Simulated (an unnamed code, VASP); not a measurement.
IrO2: VASP beside the unnamed code

```
Ir O
1.0
     4.52882    0.00000    0.00000
     0.00000    4.52882    0.00000
     0.00000    0.00000    3.17984
Ir O
2 4
Direct
  0.00000 0.00000 0.00000
  0.50000 0.50000 0.50000
  0.30842 0.30842 0.00000
  0.19158 0.80842 0.50000
  0.69158 0.69158 0.00000
  0.80842 0.19158 0.50000
```

Alike in both runs: task relaxation of cell and atoms; functional LDA; k mesh 8 × 8 × 12; occupations gaussian, width 0.1 eV; no spin polarisation.

|  | VASP | unnamed code |
| --- | --- | --- |
| version | VASP 6.6.1 | unnamed code |
| potentials or method | VASP PAW LDA potentials, release 64 (Ir, O) | scalar-relativistic, plane waves, PAW |
| plane-wave cutoff (eV) | 600 | 420 |
| valence electrons in the cell | 42 | 58 |

|  | VASP | unnamed code | unnamed code less VASP |
| --- | --- | --- | --- |
| gap on the k mesh at the Fermi level, each at its own relaxed structure (eV) | none | none | - |
| relaxed volume (Å³/atom) | 10.39 | 10.27 | -0.114 |
| relaxed length of the cell vector where the two differ most in proportion (Å) | 3.148 | 3.136 | -0.0124 |

LDA's correlation is that of Perdew and Zunger in VASP and of Perdew and Wang (1992) in the unnamed code. A gap of «none» marks a metal or a gap that the smearing closes. VASP's potentials hold 42 valence electrons a cell and the unnamed code's 58, so a difference there can come from the potentials and not from the codes.

Spin-orbit coupling is off throughout.

Cost of the runs:

- unnamed code: 50 s of wall time on 2 threads of an Arm Neoverse V1, started by `dft run input.yaml --threads 2 --pin off --max-ram 5120MiB --backend cpu --events-out ev --progress --plain --runs-dir out`.

Each run was timed once on a host shared with other jobs, which can slow it. The unnamed code's time covers its whole relaxation, of 7 steps. The unnamed code was a development build. These times show the scale of the cost.
